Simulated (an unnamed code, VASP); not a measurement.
**Two plane-wave programs on Mg5CdSe6**

File INCAR:

```
SYSTEM = Mg5CdSe6
  ALGO = Normal
  EDIFF = 1E-6
  ENCUT = 520
  GGA = PE
  ISIF = 2
  ISMEAR = 0
  LASPH = .True.
  LCHARG = .True.
  LELF = .True.
  LREAL = .False.
  LVHAR = .True.
  LWAVE = .False.
  NBANDS = 41
  NELM = 60
  PREC = Accurate
  SIGMA = 0.02
```

Contents of KPOINTS:

```
k-points
0
Gamma
  6 6 2
  0 0 0
```

POSCAR

```
Mg5CdSe6
1.0
    4.2700588000      0.0000000000      0.0000000000
    0.0000000000      4.2700588000      0.0000000000
    0.0000000000      0.0000000000     18.0273042000
Mg Cd Se
5 1 6
Direct
    0.0000000000      0.0000000000      0.6645890000
    0.5000000000      0.5000000000      0.8292230000
    0.5000000000      0.5000000000      0.1707770000
    0.0000000000      0.0000000000      0.3354110000
    0.5000000000      0.5000000000      0.5000000000
    0.0000000000      0.0000000000      0.0000000000
    0.5000000000      0.0000000000      0.7469050000
    0.0000000000      0.5000000000      0.9108540000
    0.5000000000      0.0000000000      0.0891460000
    0.0000000000      0.5000000000      0.2530950000
    0.5000000000      0.0000000000      0.4177070000
    0.0000000000      0.5000000000      0.5822930000
```

Input for the unnamed code:

```yaml
crystal:
  lattice:
    - [4.2700588, 0.0, 0.0]
    - [0.0, 4.2700588, 0.0]
    - [0.0, 0.0, 18.0273042]
  atoms:
    - { symbol: Mg, position: [0.0, 0.0, 0.664589] }
    - { symbol: Mg, position: [0.5, 0.5, 0.829223] }
    - { symbol: Mg, position: [0.5, 0.5, 0.170777] }
    - { symbol: Mg, position: [0.0, 0.0, 0.335411] }
    - { symbol: Mg, position: [0.5, 0.5, 0.5] }
    - { symbol: Cd, position: [0.0, 0.0, 0.0] }
    - { symbol: Se, position: [0.5, 0.0, 0.746905] }
    - { symbol: Se, position: [0.0, 0.5, 0.910854] }
    - { symbol: Se, position: [0.5, 0.0, 0.089146] }
    - { symbol: Se, position: [0.0, 0.5, 0.253095] }
    - { symbol: Se, position: [0.5, 0.0, 0.417707] }
    - { symbol: Se, position: [0.0, 0.5, 0.582293] }
basis:
  ecutwfc: 420
kpoints:
  mp_grid: { grid: [6, 6, 2] }
  band_path: { path: [VBM, CBM], npoints: 2 }
hamiltonian:
  xc: pbe
scf:
  occupations: { method: gaussian, width: 0.02 }
output:
  forces: false
  stress: false
  eigenvalues: true
checkpoint:
  read: start.run
  write: ck
  compress: false
  write_wavefunctions: false
  write_every: 100000
```

Alike in both runs: task single point; functional PBE; k mesh 6 × 6 × 2; occupations gaussian, width 0.02 eV; no spin polarisation.

|  | VASP | unnamed code |
| --- | --- | --- |
| version | VASP 6.6.1 | unnamed code |
| potentials or method | VASP PAW PBE potentials, release 64 (Mg, Cd, Se) | scalar-relativistic, plane waves, PAW |
| plane-wave cutoff (eV) | 520 | 420 |
| valence electrons in the cell | 58 | 166 |

The unnamed code gave:

- gap on the k mesh at the Fermi level (eV): 2.00
- least direct gap on the mesh (eV): 2.00

Q: Estimate VASP's values.

A: gap on the k mesh at the Fermi level (eV): 1.99; least direct gap on the mesh (eV): 1.99.

With one functional, cell and mesh, what is left measures potentials, basis and numerics. VASP's potentials hold 58 valence electrons a cell and the unnamed code's 166, so a difference there can come from the potentials and not from the codes.

Run times:

- unnamed code: 104 s of wall time on 4 threads of an Arm Neoverse V1, started by `dft run input.yaml --threads 4 --pin off --max-ram 8192MiB --backend cpu --events-out ev --progress --plain --runs-dir out`.

Each run was timed once on a shared host, so it is rough. A time includes anything else that the run computed. The unnamed code was a development build.
